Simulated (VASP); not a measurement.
# Ti (P-1) in VASP: single point with r2SCAN

Aim: the single point of Ti with r2SCAN.

Program: VASP 6.6.1. These are calculated values, not measurements. Logs are shortened: lines on timing, memory, paths and dates and some standing lists are left out, and cuts for length are marked.

**1. The cell of the first run**

The typed cell holds 2 atoms: a = 2.906 Å, b = 2.906 Å, c = 4.110 Å, α = 90.00°, β = 90.00°, γ = 90.00°.

**2. Single point, r2SCAN (atoms moved at random)**

Contents of POSCAR:

```
Ti
1.0
    0.0000000000     -2.0551516167     -2.0551516167
    0.0000000000      2.0551516167     -2.0551516167
    4.1103032334      0.0000000000      0.0000000000
Ti
2
Direct
    0.5204950152      0.3845075398      0.4820150859
   -0.0204950152      0.1154924602      0.0179849141
```

Contents of INCAR.step1:

```
SYSTEM = Ti
  ALGO = Normal
  EDIFF = 1E-4
  ENCUT = 520
  GGA = PE
  ISMEAR = 0
  LASPH = .True.
  LCHARG = .False.
  LREAL = .False.
  LWAVE = .True.
  NBANDS = 19
  NELM = 60
  PREC = Accurate
  SIGMA = 0.15
```

Contents of INCAR.step2:

```
SYSTEM = Ti
  ALGO = Normal
  EDIFF = 1E-7
  ENCUT = 520
  ISIF = 2
  ISMEAR = 0
  ISTART = 1
  LASPH = .True.
  LCHARG = .True.
  LELF = .True.
  LMIXTAU = .True.
  LREAL = .False.
  LVHAR = .True.
  LWAVE = .False.
  METAGGA = R2SCAN
  NBANDS = 19
  NELM = 60
  PREC = Accurate
  SIGMA = 0.15
```

Contents of KPOINTS:

```
k-points
0
Gamma
  12 12 8
  0 0 0
```

Potentials or basis: VASP PAW PBE potentials, release 64 (Ti_sv).

The run is started by

```sh
$ cat potpaw_PBE.64/Ti_sv/POTCAR > POTCAR
$ cp INCAR.step1 INCAR
$ mpirun -np 1 vasp_std > vasp.out
$ cp INCAR.step2 INCAR
$ mpirun -np 1 vasp_std > vasp.out
```

OUTCAR:

```text
SYSTEM = Ti
   EDIFF = 1E-7
   ENCUT = 520
   ISIF = 2
   ISMEAR = 0
   ISTART = 1
   LASPH = .True.
   LREAL = .False.
   METAGGA = R2SCAN
   NELM = 60
   PREC = Accurate

 ion  position               nearest neighbor table
   1  0.520  0.385  0.482-   2 2.46   2 2.59   2 2.69   2 2.82
   2  0.980  0.115  0.018-   1 2.46   1 2.59   1 2.69   1 2.82

  LATTYP: Found a simple tetragonal cell.
 ALAT       =     2.9064232891
 C/A-ratio  =     1.4142135624

  Lattice vectors:

 A1 = (   0.0000000000,  -2.0551516167,  -2.0551516167)
 A2 = (   0.0000000000,   2.0551516167,  -2.0551516167)
 A3 = (   4.1103032334,   0.0000000000,   0.0000000000)

Analysis of symmetry for initial positions (statically):
=====================================================================
 Subroutine PRICEL returns:
 Original cell was already a primitive cell.

 Routine SETGRP: Setting up the symmetry group for a
 simple tetragonal supercell.

 Subroutine GETGRP returns: Found  2 space group operations
 (whereof  1 operations were pure point group operations)
 out of a pool of 16 trial point group operations.

The static configuration has the point symmetry C_1 .
 The point group associated with its full space group is S_2 .

Analysis of symmetry for dynamics (positions and initial velocities):
=====================================================================
 Subroutine PRICEL returns:
 Original cell was already a primitive cell.

 Routine SETGRP: Setting up the symmetry group for a
 simple tetragonal supercell.

 Subroutine GETGRP returns: Found  2 space group operations
 (whereof  1 operations were pure point group operations)
 out of a pool of 16 trial point group operations.

The dynamic configuration has the point symmetry C_1 .
 The point group associated with its full space group is S_2 .

 Subroutine INISYM returns: Found  2 space group operations
 (whereof  1 operations are pure point group operations),
 and found     1 'primitive' translations

----------------------------------------------------------------------------------------

                                     Primitive cell

  volume of cell :      34.7209

  direct lattice vectors                    reciprocal lattice vectors
     0.000000000 -2.055151617 -2.055151617     0.000000000 -0.243291053 -0.243291053
     0.000000000  2.055151617 -2.055151617     0.000000000  0.243291053 -0.243291053
     4.110303233  0.000000000  0.000000000     0.243291053  0.000000000  0.000000000

  length of vectors
     2.906423289  2.906423289  4.110303233     0.344065506  0.344065506  0.243291053

  position of ions in fractional coordinates (direct lattice)
     0.520495015  0.384507540  0.482015086
     0.979504985  0.115492460  0.017984914

  ion indices of the primitive-cell ions
   primitive index   ion index
                 1           1
                 2           2

----------------------------------------------------------------------------------------

 KPOINTS: k-points

Automatic generation of k-mesh.
 Grid dimensions read from file:
 generate k-points for:   12   12    8

 Generating k-lattice:

  Cartesian coordinates                     Fractional coordinates (reciprocal lattice)
     0.000000000 -0.020274254 -0.020274254     0.083333333  0.000000000  0.000000000
     0.000000000  0.020274254 -0.020274254     0.000000000  0.083333333  0.000000000
     0.030411382  0.000000000  0.000000000     0.000000000  0.000000000  0.125000000

  Length of vectors
     0.028672126  0.028672126  0.030411382

  Shift w.r.t. Gamma in fractional coordinates (k-lattice)
     0.000000000  0.000000000  0.000000000

 Subroutine IBZKPT returns following result:
 ===========================================

 Found    580 irreducible k-points:

 Following reciprocal coordinates:
            Coordinates               Weight
  0.000000  0.000000  0.000000      1.000000
  0.083333  0.000000  0.000000      2.000000
  0.000000  0.083333  0.000000      2.000000
  0.166667  0.000000  0.000000      2.000000
  0.000000  0.166667  0.000000      2.000000
  0.250000  0.000000  0.000000      2.000000
[... 16 lines left out ...]
  0.083333  0.250000  0.000000      2.000000
  0.333333  0.083333  0.000000      2.000000
 [... further k-points ...]
   k-points           NKPTS =    580   k-points in BZ     NKDIM =    580   number of bands    NBANDS=     19
   number of dos      NEDOS =    301   number of ions     NIONS =      2
   total plane-waves  NPLWV =  18432
   dimension x,y,z NGX =    24 NGY =   24 NGZ =   32
   dimension x,y,z NGXF=    48 NGYF=   48 NGZF=   64
   ions per type =               2
   NGX,Y,Z   is equivalent  to a cutoff of  13.73, 13.73, 12.94 a.u.
   NGXF,Y,Z  is equivalent  to a cutoff of  27.46, 27.46, 25.89 a.u.
 SYSTEM =  Ti
   PREC   = accura    normal or accurate (medium, high low for compatibility)
   ISTART =      1    job   : 0-new  1-cont  2-samecut
   ICHARG =      0    charge: 1-file 2-atom 10-const
   ISPIN  =      1    spin polarized calculation?
   LNONCOLLINEAR =      F non collinear calculations
   LSORBIT =      F    spin-orbit coupling
   LASPH  =      T    aspherical Exc in radial PAW
   ENCUT  =  520.0 eV  38.22 Ry    6.18 a.u.   5.40  5.40  7.64*2*pi/ulx,y,z
   NELM   =     60;   NELMIN=  2; NELMDL=  0     # of ELM steps
   EDIFF  = 0.1E-06   stopping-criterion for ELM
   LREAL  =      F    real-space projection
   EDIFFG = 0.1E-05   stopping-criterion for IOM
   NSW    =      0    number of steps for IOM
   IBRION =     -1    ionic relax: 0-MD 1-quasi-New 2-CG
   NFREE  =      0    steps in history (QN), initial steepest desc. (CG)
   ISIF   =      2    stress and relaxation
   ISYM   =      2    0-nonsym 1-usesym 2-fastsym
   POTIM  = 0.5000    time-step for ionic-motion
   TEBEG  =    0.0;   TEEND  =   0.0 temperature during run
   PSTRESS=    0.0 pullay stress
   NELECT =      24.0000    total number of electrons
   NUPDOWN=      -1.0000    fix difference up-down
   EMIN   =  10.00;   EMAX   =-10.00  energy-range for DOS
   EFERMI =   0.00;   METHOD = LEGACY
   ISMEAR =     0;   SIGMA  =   0.15  broadening in eV -4-tet -1-fermi 0-gaus
   EFERMI_NEDOS =   21; number of points for ismear=-14 and -15
   IALGO  =     38    algorithm
   IMIX   =      4    mixing-type and parameters
     AMIX     =   0.40;   BMIX     =  1.00
     AMIX_MAG =   1.60;   BMIX_MAG =  1.00
  volume/ion in A,a.u.               =      17.36       117.15
  Fermi-wavevector in a.u.,A,eV,Ry     =   1.447487  2.735354 28.507185  2.095219
  Thomas-Fermi vector in A             =   2.565436
   LORBIT       =      0    0 simple, 1 ext, 2 COOP (PROOUT), +10 PAW based schemes
   METAGGA = R2SCAN    functional components
   LHFCALC =     F    Hartree Fock is set to
   AEXX    =    0.0000 exact exchange contribution
   IVDW    =     0    specifies the selected vdW correction
   LEPSILON=     F    determine dielectric tensor
   LRPA    =     F    only Hartree local field effects (RPA)
 non-spin polarized calculation
 Gauss-broadening in eV      SIGMA  =   0.15
  energy-cutoff  :      520.00
  volume of cell :       34.72
 maximum number of plane-waves:       960
 NGX is ok and might be reduce to    24

 number of electron      24.0000002 magnetization

 Free energy of the ion-electron system (eV)
  ---------------------------------------------------
  ext. energy  EPLUGINS =         0.00000000
  ---------------------------------------------------
  free energy    TOTEN  =       -24.98627738 eV

  energy without entropy =      -24.95745089  energy(sigma->0) =      -24.97186413

 E-fermi :   8.1138     XC(G=0): -12.3427

 val. band max:        8.1135968816   @ k =   0.3333  -0.0833  -0.1250
 cond. band min:       8.1138422149   @ k =   0.5000   0.0000   0.2500
 fundamental gap:      0.0002453332
 Fermi energy:         8.1137834678

 k-point     1 :       0.0000    0.0000    0.0000
  band No.  band energies     occupation
      1     -50.7760      2.00000
      2     -50.4664      2.00000
      3     -26.4873      2.00000
      4     -25.8556      2.00000
      5     -25.6408      2.00000
      6     -25.6297      2.00000
[... 11 lines left out ...]
     18      11.7049      0.00000
     19      11.7452      0.00000

 k-point     2 :       0.0833    0.0000    0.0000
  band No.  band energies     occupation
      1     -50.7682      2.00000
      2     -50.4684      2.00000
      3     -26.4704      2.00000
      4     -25.8806      2.00000
      5     -25.6457      2.00000
      6     -25.6259      2.00000
[... 11 lines left out ...]
     18      11.5557      0.00000
     19      11.7239      0.00000

 k-point     3 :       0.0000    0.0833    0.0000
  band No.  band energies     occupation
      1     -50.7719      2.00000
      2     -50.4648      2.00000
      3     -26.4807      2.00000
      4     -25.8532      2.00000
      5     -25.6835      2.00000
      6     -25.6356      2.00000
[... 11 lines left out ...]
     18      11.7023      0.00000
     19      12.4579      0.00000

 k-point     4 :       0.1667    0.0000    0.0000
  band No.  band energies     occupation
      1     -50.7460      2.00000
      2     -50.4745      2.00000
      3     -26.4227      2.00000
      4     -25.9449      2.00000
      5     -25.6663      2.00000
      6     -25.6201      2.00000
[... 11 lines left out ...]
     18      11.3620      0.00000
     19      11.7714      0.00000

 k-point     5 :       0.0000    0.1667    0.0000
  band No.  band energies     occupation
      1     -50.7606      2.00000
      2     -50.4604      2.00000
      3     -26.4629      2.00000
      4     -25.8495      2.00000
      5     -25.7694      2.00000
      6     -25.6790      2.00000
[... 11 lines left out ...]
     18      11.5787      0.00000
     19      12.8339      0.00000

 k-point     6 :       0.2500    0.0000    0.0000
  band No.  band energies     occupation
      1     -50.7126      2.00000
      2     -50.4859      2.00000
      3     -26.3541      2.00000
      4     -26.0237      2.00000
      5     -25.7319      2.00000
      6     -25.6179      2.00000
[... 11 lines left out ...]
     18      11.2691      0.00000
     19      11.8859      0.00000

 k-point     7 :       0.0000    0.2500    0.0000
  band No.  band energies     occupation
      1     -50.7449      2.00000
      2     -50.4545      2.00000
      3     -26.4388      2.00000
      4     -25.8919      2.00000
      5     -25.8369      2.00000
      6     -25.7386      2.00000
[... 11 lines left out ...]
     18      11.3927      0.00000
     19      12.7676      0.00000

 k-point     8 :       0.3333    0.0000    0.0000
  band No.  band energies     occupation
      1     -50.6731      2.00000
      2     -50.5031      2.00000
      3     -26.2870      2.00000
      4     -26.0869      2.00000
      5     -25.8224      2.00000
      6     -25.6299      2.00000
[... 256 lines left out ...]
 k-point    20 :       0.2500    0.0833    0.0000
  band No.  band energies     occupation
      1     -50.7089      2.00000
      2     -50.4837      2.00000
      3     -26.3495      2.00000
      4     -26.0249      2.00000
      5     -25.7384      2.00000
      6     -25.6432      2.00000
[... 11 lines left out ...]
     18      11.6733      0.00000
     19      11.8184      0.00000

 k-point    21 :      -0.0833    0.2500    0.0000
  band No.  band energies     occupation
      1     -50.7373      2.00000
      2     -50.4562      2.00000
      3     -26.4227      2.00000
      4     -25.8915      2.00000
      5     -25.8589      2.00000
      6     -25.7421      2.00000
[... 11 lines left out ...]
     18      11.4161      0.00000
     19      12.6219      0.00000

 k-point    22 :      -0.2500    0.0833    0.0000
  band No.  band energies     occupation
      1     -50.7086      2.00000
      2     -50.4840      2.00000
      3     -26.3484      2.00000
      4     -26.0204      2.00000
      5     -25.7455      2.00000
      6     -25.6514      2.00000
[... 11 lines left out ...]
     18      11.6112      0.00000
     19      11.8958      0.00000

 k-point    23 :       0.0833    0.2500    0.0000
  band No.  band energies     occupation
      1     -50.7376      2.00000
      2     -50.4560      2.00000
      3     -26.4235      2.00000
      4     -25.9198      2.00000
      5     -25.8194      2.00000
      6     -25.7509      2.00000
[... 11 lines left out ...]
     18      11.3778      0.00000
     19      12.7592      0.00000

 k-point    24 :       0.3333    0.0833    0.0000
  band No.  band energies     occupation
      1     -50.6698      2.00000
      2     -50.5008      2.00000
      3     -26.2839      2.00000
      4     -26.0874      2.00000
      5     -25.8252      2.00000
      6     -25.6487      2.00000
[... 11 lines left out ...]
     18      11.6275      0.00000
     19      12.0943      0.00000

 [... further k-points ...]

------------------------ aborting loop because EDIFF is reached ----------------------------------------

  FORCE on cell =-STRESS in cart. coord.  units (eV):
  Direction    XX          YY          ZZ          XY          YZ          ZX
  --------------------------------------------------------------------------------------
  -------------------------------------------------------------------------------------
  Total        2.8399203     -0.1982364     -0.6776904      0.4742559     -0.1307978     -0.6578470
  in kB      131.0464139     -9.1474991    -31.2716143     21.8842542     -6.0355870    -30.3559551
  external PRESSURE =      30.2091001 kB  Pullay stress =       0.0000000 kB

 VOLUME and BASIS-vectors are now :
 -----------------------------------------------------------------------------
  energy-cutoff  :      520.00
  volume of cell :       34.72
      direct lattice vectors                 reciprocal lattice vectors
     0.000000000 -2.055151617 -2.055151617     0.000000000 -0.243291053 -0.243291053
     0.000000000  2.055151617 -2.055151617     0.000000000  0.243291053 -0.243291053
     4.110303233  0.000000000  0.000000000     0.243291053  0.000000000  0.000000000

 POSITION                                       TOTAL-FORCE (eV/Angst)
 -----------------------------------------------------------------------------------
      1.98123     -0.27947     -1.85992         1.138359      1.339048     -0.923160
      0.07392     -1.77568     -2.25039        -1.138359     -1.339048      0.923160
 -----------------------------------------------------------------------------------
    total drift:                                0.000000      0.000000     -0.000000

  FREE ENERGIE OF THE ION-ELECTRON SYSTEM (eV)
  ---------------------------------------------------
  free  energy   TOTEN  =       -24.9862773784 eV

  energy  without entropy=      -24.9574508895  energy(sigma->0) =      -24.97186413
```

Run time: 6.7 min. Hardware: 1 thread of Intel Xeon 6975P-C (Granite Rapids), shared host; peak memory 0.41 GiB.

What came out:

| Item | Value |
| --- | --- |
| Free energy | -24.9863 eV |
| Pressure | 3.0 GPa |
| Largest force | 1.985 eV/Å |
| Band gap on the k mesh | zero (bands 12 and 13 overlap by 0.91 eV) |

Forces in eV/Å, atoms in the order of the input:
```
Ti   1.138  1.339 -0.923
Ti  -1.138 -1.339  0.923
```

Caveat: the cell differs from its parent crystal (atoms moved at random); the stress differs along the axes, from -3 to 13 GPa; the PAW data sets were made with another functional, which shifts forces and pressure a little.
